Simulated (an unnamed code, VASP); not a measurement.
## Ti4W: VASP beside the unnamed code

```
Ti W
1.0
     4.48636    0.00000    0.00000
     0.00000    4.48636    0.00000
     0.00000    0.00000    4.48636
Ti W
4 1
Direct
  0.50000 0.50000 0.50000
  0.00000 0.50000 0.50000
  0.50000 0.00000 0.50000
  0.50000 0.50000 0.00000
  0.00000 0.00000 0.00000
```

Change from the starting cell: species swapped into the Mn4N type (Pm-3m, No. 221).

Alike in both runs: task relaxation of cell and atoms; functional PBE; k mesh 8 × 8 × 8; occupations gaussian, width 0.1 eV; no spin polarisation.

```csv
,VASP,unnamed code
version,VASP 6.6.1,unnamed code
potentials or method,"VASP PAW PBE potentials, release 64 (Ti_sv, W_sv)","scalar-relativistic, plane waves, PAW"
plane-wave cutoff (eV),600,420
valence electrons in the cell,62,62
```

The unnamed code gave:

| Item | Value |
| --- | --- |
| gap on the k mesh at the Fermi level, each at its own relaxed structure (eV) | none |
| relaxed volume (Å³/atom) | 17.81 |
| relaxed length of the cell vector where the two differ most in proportion (Å) | 4.466 |

Problem. Which values does VASP return?

Solution. gap on the k mesh at the Fermi level, each at its own relaxed structure (eV): none; relaxed volume (Å³/atom): 17.86; relaxed length of the cell vector where the two differ most in proportion (Å): 4.470.

A gap of «none» marks a metal or a gap that the smearing closes.

Spin-orbit coupling is off throughout.

Cost of the runs:

- unnamed code: 30 s of wall time on 1 thread of an Arm Neoverse V1, started by `dft run input.yaml --threads 1 --pin off --max-ram 2560MiB --backend cpu --events-out ev --progress --plain --runs-dir out`.

Each run was timed once on a shared host, so it is rough. The unnamed code's time covers its whole relaxation, of 4 steps. The unnamed code was a development build.
